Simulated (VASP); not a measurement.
Runs of VASP 6.6.1 on TePd. The structure is that of space group Pm-3m (No. 221), or close to it. The cells are those of the table. 

```csv
task,level,cell,gap on the mesh (eV),pressure (GPa),relaxed volume (Å³/atom)
relaxation of cell and atoms,PBEsol+D4,"relaxed from a = 3.631 Å, 2 atoms",none,0.0,(a)
single point,PBEsol+D3(BJ),"a = 3.631 Å, 2 atoms",none,-18.0,-
relaxation of cell and atoms,PBEsol,"relaxed from a = 3.631 Å, 2 atoms",none,0.0,19.51
single point,PBE,"a = 3.582 Å, 2 atoms",none,(b),-
single point,PBE,"a = 3.655 Å, 2 atoms",none,-11.3,-
relaxation of cell and atoms,PBEsol+D3(BJ),"relaxed from a = 3.631 Å, 2 atoms",none,0.0,18.76
```

Alike in all rows: potentials or basis VASP PAW PBE potentials, release 64 (Pd, Te); no spin polarisation; k mesh 7 × 7 × 7; cutoff (eV) 500; smearing fermi-dirac 0.05 eV.

Question: Estimate the missing entries.

Answer: (a) 19.11; (b) -8.7.

Caveats: spin-orbit coupling is left out, which moves the levels of the heavy elements; the PAW data sets were made with another functional, which shifts forces and pressure a little (at least some runs); the volume moved by over 15 % at a fixed basis, so the end points are rough (at least some runs); the cell stands under tension (at least some runs); three body term missing (at least some runs).

A k mesh can miss the band edges, and the runs leave out spin-orbit coupling on Pd, Te.

A gap of «none» marks levels without a gap at the run's occupations.

Wall-clock times with 2 atoms in the input: PBE single point (2 runs), 10 to 14 s each; PBEsol+D3(BJ) single point, 21 s; PBEsol+D4 cell relaxation, 58 s; PBEsol cell relaxation, 58 s; PBEsol+D3(BJ) cell relaxation, 82 s. They ran on one MPI rank of Intel Xeon (Emerald Rapids) or Intel Xeon 8481C. Launch command: `mpirun -np 1 vasp_std > vasp.out`. This isn't a like-for-like benchmark. The hosts were shared with other jobs.
